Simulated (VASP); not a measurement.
# ZnSiP2 (I-42d) in VASP: a series of runs

ZnSiP2 is run at these levels: PBE, r2SCAN; tasks: single point.

Program: VASP 6.6.1. These are calculated values, not measurements. Logs are shortened: lines on timing, memory, paths and dates and some standing lists are left out, and cuts for length are marked.

## 1. The cell of the first run

The structure is tetragonal, space group I-42d (No. 122). Conventional cell: a = 5.373 Å, b = 5.373 Å, c = 10.460 Å, α = 90.00°, β = 90.00°, γ = 90.00°. Within 3.1 Å of Zn (site symmetry -4) lie 4 P at 2.36 Å. P (site symmetry 2) has 2 Si at 2.25 Å and 2 Zn at 2.36 Å within 3.0 Å. Si (site symmetry -4) has 4 P at 2.25 Å within 3.0 Å.

## 2. Single point, PBE

The input, INCAR:

```
SYSTEM = ZnSiP2
ALGO = Normal
EDIFF = 1E-6
ENCUT = 500
GGA = PE
GGA_COMPAT = .False.
ISIF = 2
ISMEAR = -1
LASPH = .True.
LCHARG = .False.
LREAL = .False.
LWAVE = .False.
NBANDS = 36
NELM = 120
PREC = Accurate
SIGMA = 0.05
```

The input, KPOINTS:

```
k-points
0
Gamma
  7 7 7
  0 0 0
```

The input, POSCAR:

```
ZnSiP2
1.0
   -2.6867032364      2.6867032364      5.2300306318
    2.6867032364     -2.6867032364      5.2300306318
    2.6867032364      2.6867032364     -5.2300306318
Zn P Si
2 4 2
Direct
    0.7500000000      0.2500000000      0.5000000000
    0.0000000000      0.0000000000      0.0000000000
    0.1423012000      0.6250000000      0.0173012000
    0.6076988000      0.1250000000      0.9826988000
    0.8750000000      0.8576988000      0.4826988000
    0.3750000000      0.3923012000      0.5173012000
    0.2500000000      0.7500000000      0.5000000000
    0.5000000000      0.5000000000      0.0000000000
```

Potentials or basis: VASP PAW PBE potentials, release 64 (Zn, P, Si).

On the command line:

```console
$ cat potpaw_PBE.64/Zn/POTCAR potpaw_PBE.64/P/POTCAR potpaw_PBE.64/Si/POTCAR > POTCAR
$ mpirun -np 1 vasp_std > vasp.out
```

OUTCAR:

```text
SYSTEM = ZnSiP2
   EDIFF = 1E-6
   ENCUT = 500
   GGA = PE
   ISIF = 2
   ISMEAR = -1
   LASPH = .True.
   LREAL = .False.
   NELM = 120
   PREC = Accurate

 ion  position               nearest neighbor table
   1  0.750  0.250  0.500-   3 2.36   5 2.36   4 2.36   6 2.36
   2  0.000  0.000  0.000-   6 2.36   4 2.36   5 2.36   3 2.36
   3  0.142  0.625  0.017-   7 2.25   8 2.25   1 2.36   2 2.36
   4  0.608  0.125  0.983-   7 2.25   8 2.25   1 2.36   2 2.36
   5  0.875  0.858  0.483-   7 2.25   8 2.25   2 2.36   1 2.36
   6  0.375  0.392  0.517-   7 2.25   8 2.25   2 2.36   1 2.36
   7  0.250  0.750  0.500-   3 2.25   4 2.25   5 2.25   6 2.25
   8  0.500  0.500  0.000-   3 2.25   4 2.25   5 2.25   6 2.25

  LATTYP: Found a body centered tetragonal cell.
 ALAT       =     5.3734064728
 C/A-ratio  =     1.9466350287

  Lattice vectors:

 A1 = (  -2.6867032364,   2.6867032364,   5.2300306318)
 A2 = (   2.6867032364,  -2.6867032364,   5.2300306318)
 A3 = (   2.6867032364,   2.6867032364,  -5.2300306318)

Analysis of symmetry for initial positions (statically):
=====================================================================
 Subroutine PRICEL returns:
 Original cell was already a primitive cell.

 Routine SETGRP: Setting up the symmetry group for a
 body centered tetragonal supercell.

 Subroutine GETGRP returns: Found  8 space group operations
 (whereof  4 operations were pure point group operations)
 out of a pool of 16 trial point group operations.

The static configuration has the point symmetry S_4 .
 The point group associated with its full space group is D_2d.

Analysis of symmetry for dynamics (positions and initial velocities):
=====================================================================
 Subroutine PRICEL returns:
 Original cell was already a primitive cell.

 Routine SETGRP: Setting up the symmetry group for a
 body centered tetragonal supercell.

 Subroutine GETGRP returns: Found  8 space group operations
 (whereof  4 operations were pure point group operations)
 out of a pool of 16 trial point group operations.

The dynamic configuration has the point symmetry S_4 .
 The point group associated with its full space group is D_2d.

 Subroutine INISYM returns: Found  8 space group operations
 (whereof  4 operations are pure point group operations),
 and found     1 'primitive' translations

----------------------------------------------------------------------------------------

                                     Primitive cell

  volume of cell :     151.0093

  direct lattice vectors                    reciprocal lattice vectors
    -2.686703236  2.686703236  5.230030632     0.000000000  0.186101685  0.095601735
     2.686703236 -2.686703236  5.230030632     0.186101685  0.000000000  0.095601735
     2.686703236  2.686703236 -5.230030632     0.186101685  0.186101685  0.000000000

  length of vectors
     6.464516144  6.464516144  6.464516144     0.209221244  0.209221244  0.263187527

  position of ions in fractional coordinates (direct lattice)
     0.750000000  0.250000000  0.500000000
     0.000000000  0.000000000  0.000000000
     0.142301200  0.625000000  0.017301200
     0.607698800  0.125000000  0.982698800
     0.875000000  0.857698800  0.482698800
     0.375000000  0.392301200  0.517301200
     0.250000000  0.750000000  0.500000000
     0.500000000  0.500000000  0.000000000

  ion indices of the primitive-cell ions
   primitive index   ion index
                 1           1
                 2           2
                 3           3
                 4           4
                 5           5
                 6           6
                 7           7
                 8           8

----------------------------------------------------------------------------------------

 KPOINTS: k-points

Automatic generation of k-mesh.
 Grid dimensions read from file:
 generate k-points for:    7    7    7

 Generating k-lattice:

  Cartesian coordinates                     Fractional coordinates (reciprocal lattice)
     0.000000000  0.026585955  0.013657391     0.142857143  0.000000000  0.000000000
     0.026585955  0.000000000  0.013657391     0.000000000  0.142857143  0.000000000
     0.026585955  0.026585955  0.000000000     0.000000000  0.000000000  0.142857143

  Length of vectors
     0.029888749  0.029888749  0.037598218

  Shift w.r.t. Gamma in fractional coordinates (k-lattice)
     0.000000000  0.000000000  0.000000000

 Subroutine IBZKPT returns following result:
 ===========================================

 Found     40 irreducible k-points:

 Following reciprocal coordinates:
            Coordinates               Weight
  0.000000  0.000000  0.000000      1.000000
  0.142857  0.000000 -0.000000      8.000000
  0.285714  0.000000  0.000000      8.000000
  0.428571  0.000000  0.000000      8.000000
  0.142857  0.142857 -0.000000      8.000000
  0.285714  0.142857 -0.000000     16.000000
[... 16 lines left out ...]
 -0.142857  0.285714  0.142857      8.000000
 -0.428571  0.428571  0.142857      8.000000
 [... further k-points ...]
   k-points           NKPTS =     40   k-points in BZ     NKDIM =     40   number of bands    NBANDS=     36
   number of dos      NEDOS =    301   number of ions     NIONS =      8
   total plane-waves  NPLWV = 110592
   dimension x,y,z NGX =    48 NGY =   48 NGZ =   48
   dimension x,y,z NGXF=    96 NGYF=   96 NGZF=   96
   ions per type =               2   4   2
   NGX,Y,Z   is equivalent  to a cutoff of  12.34, 12.34, 12.34 a.u.
   NGXF,Y,Z  is equivalent  to a cutoff of  24.69, 24.69, 24.69 a.u.
 SYSTEM =  ZnSiP2
   PREC   = accura    normal or accurate (medium, high low for compatibility)
   ISTART =      0    job   : 0-new  1-cont  2-samecut
   ICHARG =      2    charge: 1-file 2-atom 10-const
   ISPIN  =      1    spin polarized calculation?
   LNONCOLLINEAR =      F non collinear calculations
   LSORBIT =      F    spin-orbit coupling
   LASPH  =      T    aspherical Exc in radial PAW
   ENCUT  =  500.0 eV  36.75 Ry    6.06 a.u.  11.79 11.79 11.79*2*pi/ulx,y,z
   NELM   =    120;   NELMIN=  2; NELMDL= -5     # of ELM steps
   EDIFF  = 0.1E-05   stopping-criterion for ELM
   LREAL  =      F    real-space projection
   EDIFFG = 0.1E-04   stopping-criterion for IOM
   NSW    =      0    number of steps for IOM
   IBRION =     -1    ionic relax: 0-MD 1-quasi-New 2-CG
   NFREE  =      0    steps in history (QN), initial steepest desc. (CG)
   ISIF   =      2    stress and relaxation
   ISYM   =      2    0-nonsym 1-usesym 2-fastsym
   POTIM  = 0.5000    time-step for ionic-motion
   TEBEG  =    0.0;   TEEND  =   0.0 temperature during run
   PSTRESS=    0.0 pullay stress
   NELECT =      52.0000    total number of electrons
   NUPDOWN=      -1.0000    fix difference up-down
   EMIN   =  10.00;   EMAX   =-10.00  energy-range for DOS
   EFERMI =   0.00;   METHOD = LEGACY
   ISMEAR =    -1;   SIGMA  =   0.05  broadening in eV -4-tet -1-fermi 0-gaus
   EFERMI_NEDOS =   21; number of points for ismear=-14 and -15
   IALGO  =     38    algorithm
   IMIX   =      4    mixing-type and parameters
     AMIX     =   0.40;   BMIX     =  1.00
     AMIX_MAG =   1.60;   BMIX_MAG =  1.00
  volume/ion in A,a.u.               =      18.88       127.38
  Fermi-wavevector in a.u.,A,eV,Ry     =   1.147470  2.168404 17.914625  1.316688
  Thomas-Fermi vector in A             =   2.284150
   LORBIT       =      0    0 simple, 1 ext, 2 COOP (PROOUT), +10 PAW based schemes
   GGA     = PE    functional components
   LHFCALC =     F    Hartree Fock is set to
   AEXX    =    0.0000 exact exchange contribution
   IVDW    =     0    specifies the selected vdW correction
   LEPSILON=     F    determine dielectric tensor
   LRPA    =     F    only Hartree local field effects (RPA)
 non-spin polarized calculation
  energy-cutoff  :      500.00
  volume of cell :      151.01
 maximum number of plane-waves:      3851
   NGX = 23   NGY = 23   NGZ = 23

 number of electron      52.0000018 magnetization

 Free energy of the ion-electron system (eV)
  ---------------------------------------------------
  ext. energy  EPLUGINS =         0.00000000
  ---------------------------------------------------
  free energy    TOTEN  =       -37.17977918 eV

  energy without entropy =      -37.17977914  energy(sigma->0) =      -37.17977916

 E-fermi :   5.2970     XC(G=0):  -9.8101

 val. band max:        4.6468097961   @ k =   0.0000   0.0000   0.0000
 cond. band min:       5.9629558354   @ k =   0.0000   0.0000   0.0000
 fundamental gap:      1.3161460393
 Fermi energy:         5.2970493233

 k-point     1 :       0.0000    0.0000    0.0000
  band No.  band energies     occupation
      1      -8.4116      2.00000
      2      -5.4692      2.00000
      3      -5.4607      2.00000
      4      -5.4607      2.00000
      5      -3.9516      2.00000
      6      -2.1561      2.00000
[... 28 lines left out ...]
     35       9.8691      0.00000
     36      10.2802      0.00000

 k-point     2 :       0.1429    0.0000   -0.0000
  band No.  band energies     occupation
      1      -8.3189      2.00000
      2      -5.6993      2.00000
      3      -5.5386      2.00000
      4      -5.4987      2.00000
      5      -3.7336      2.00000
      6      -2.2042      2.00000
[... 28 lines left out ...]
     35       9.7949      0.00000
     36      10.4198      0.00000

 k-point     3 :       0.2857    0.0000    0.0000
  band No.  band energies     occupation
      1      -8.0560      2.00000
      2      -6.2022      2.00000
      3      -5.6801      2.00000
      4      -5.5909      2.00000
      5      -3.3511      2.00000
      6      -2.3772      2.00000
[... 28 lines left out ...]
     35       9.8055      0.00000
     36      10.5687      0.00000

 k-point     4 :       0.4286    0.0000    0.0000
  band No.  band energies     occupation
      1      -7.7103      2.00000
      2      -6.7076      2.00000
      3      -5.7829      2.00000
      4      -5.6585      2.00000
      5      -3.1080      2.00000
      6      -2.4776      2.00000
[... 28 lines left out ...]
     35       9.9613      0.00000
     36      10.0245      0.00000

 k-point     5 :       0.1429    0.1429   -0.0000
  band No.  band energies     occupation
      1      -8.1881      2.00000
      2      -5.9587      2.00000
      3      -5.6293      2.00000
      4      -5.5675      2.00000
      5      -3.4672      2.00000
      6      -2.3003      2.00000
[... 655 lines left out ...]
 k-point    22 :      -0.2857    0.2857    0.1429
  band No.  band energies     occupation
      1      -7.7570      2.00000
      2      -6.4638      2.00000
      3      -6.0408      2.00000
      4      -5.5253      2.00000
      5      -3.0994      2.00000
      6      -2.4553      2.00000
[... 28 lines left out ...]
     35      10.2600      0.00000
     36      10.5847      0.00000

 k-point    23 :      -0.1429    0.2857    0.1429
  band No.  band energies     occupation
      1      -7.8070      2.00000
      2      -6.4969      2.00000
      3      -5.9927      2.00000
      4      -5.4787      2.00000
      5      -3.1516      2.00000
      6      -2.4512      2.00000
[... 28 lines left out ...]
     35      10.5222      0.00000
     36      10.7407      0.00000

 k-point    24 :      -0.4286    0.4286    0.1429
  band No.  band energies     occupation
      1      -7.2811      2.00000
      2      -6.8721      2.00000
      3      -6.0851      2.00000
      4      -5.8110      2.00000
      5      -2.7421      2.00000
      6      -2.5640      2.00000
[... 28 lines left out ...]
     35       9.8032      0.00000
     36      10.1186      0.00000

 [... further k-points ...]
[... 5 lines left out ...]
  --------------------------------------------------------------------------------------
  -------------------------------------------------------------------------------------
  Total        2.1050287      2.1050287      2.0250713      0.0000000      0.0000000      0.0000000
  in kB       22.3339209     22.3339209     21.4855896      0.0000000      0.0000000      0.0000000
  external PRESSURE =      22.0511438 kB  Pullay stress =       0.0000000 kB

 VOLUME and BASIS-vectors are now :
 -----------------------------------------------------------------------------
  energy-cutoff  :      500.00
  volume of cell :      151.01
      direct lattice vectors                 reciprocal lattice vectors
    -2.686703236  2.686703236  5.230030632     0.000000000  0.186101685  0.095601735
     2.686703236 -2.686703236  5.230030632     0.186101685  0.000000000  0.095601735
     2.686703236  2.686703236 -5.230030632     0.186101685  0.186101685  0.000000000

 POSITION                                       TOTAL-FORCE (eV/Angst)
 -----------------------------------------------------------------------------------
     -0.00000      2.68670      2.61502         0.000000      0.000000     -0.000000
      0.00000      0.00000      0.00000        -0.000000      0.000000     -0.000000
      1.34335     -1.25039      3.92252         0.000000     -0.022535      0.000000
      1.34335      3.93709     -1.30751         0.000000      0.022535     -0.000000
      1.25039      1.34335      6.53754         0.022535      0.000000     -0.000000
      1.43632      1.34335      1.30751        -0.022535      0.000000      0.000000
      2.68670     -0.00000      2.61502        -0.000000      0.000000      0.000000
      0.00000      0.00000      5.23003         0.000000      0.000000      0.000000
 -----------------------------------------------------------------------------------
    total drift:                               -0.000001     -0.000001     -0.000003

  FREE ENERGIE OF THE ION-ELECTRON SYSTEM (eV)
  ---------------------------------------------------
  free  energy   TOTEN  =       -37.1797791808 eV

  energy  without entropy=      -37.1797791432  energy(sigma->0) =      -37.17977916
```

It took 2.4 min on 1 thread of Intel Xeon 6975P-C (Granite Rapids), shared host; peak memory 0.42 GiB.

What came out:

- Free energy: -37.1798 eV
- Pressure: 2.2 GPa
- Largest force: 0.023 eV/Å
- Band gap on the k mesh: 1.32 eV

Forces on the atoms (eV/Å):
```
Zn   0.000  0.000  0.000
Zn   0.000  0.000  0.000
P    0.000 -0.023  0.000
P    0.000  0.023  0.000
P    0.023  0.000  0.000
P   -0.023  0.000  0.000
Si   0.000  0.000  0.000
Si   0.000  0.000  0.000
```

A k mesh can miss the band edges.

(Part 1 of 2 ends here.)
